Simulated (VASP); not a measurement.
Wanted: the native input for a VASP 6.6.1 run.

| Item | Value |
| --- | --- |
| Task | single point |
| Functional | PBE |
| Potentials or basis | VASP PAW PBE potentials, release 64 (Sc_sv, Si) |
| Cutoff | 500 eV |
| k mesh | 6 × 4 × 4 |
| Occupations | gaussian, width 0.1 eV |
| Spin | no spin polarisation |
| Dipole correction | no |
| Further INCAR settings | ALGO = Normal; EDIFF = 1e-06; NBANDS = 20 |

The structure of ScSi3 lies in POSCAR:

```
ScSi3
1.0
    3.7991071209      0.0000000000      0.0000000000
    0.0000000000      4.0043743513      0.0000000000
    0.0000000000      0.0000000000      4.2377609978
Sc Si
1 3
Direct
    0.5000000000      0.0000000000      0.0465354785
    0.0000000000      0.0000000000      0.5285135907
    0.0000000000      0.5000000000      0.9087924891
    0.5000000000      0.5000000000      0.5161584417
```

One way to write it, as run:

INCAR

```
PREC = Accurate
ENCUT = 500
EDIFF = 1E-6
ISMEAR = 0
SIGMA = 0.1
LREAL = False
LASPH = True
NELM = 120
ALGO = Normal
ISIF = 2
LWAVE = False
LCHARG = True
GGA = PE
LELF = True
LVHAR = True
NBANDS = 20
GGA_COMPAT = False
```

KPOINTS

```
Automatic mesh
0
Gamma
  6 4 4
```

Potentials or basis: VASP PAW PBE potentials, release 64 (Sc_sv, Si).

The run is started by

```sh
$ cat potpaw_PBE.64/Sc_sv/POTCAR potpaw_PBE.64/Si/POTCAR > POTCAR
$ mpirun -np 1 vasp_std > vasp.out
```

It gave:

```
Pressure               : -0.5 GPa
Largest force          : 0.141 eV/Å
Band gap on the k mesh : zero (an odd number of electrons rules out a gap without spin polarisation)
```

Caveat: the k points lie up to 0.39 Å⁻¹ apart, too coarse for converged energies and pressures of a metal.

It took 57 s on 1 thread of Intel Xeon 8259CL, with other jobs on the host, peak memory 0.19 GiB.
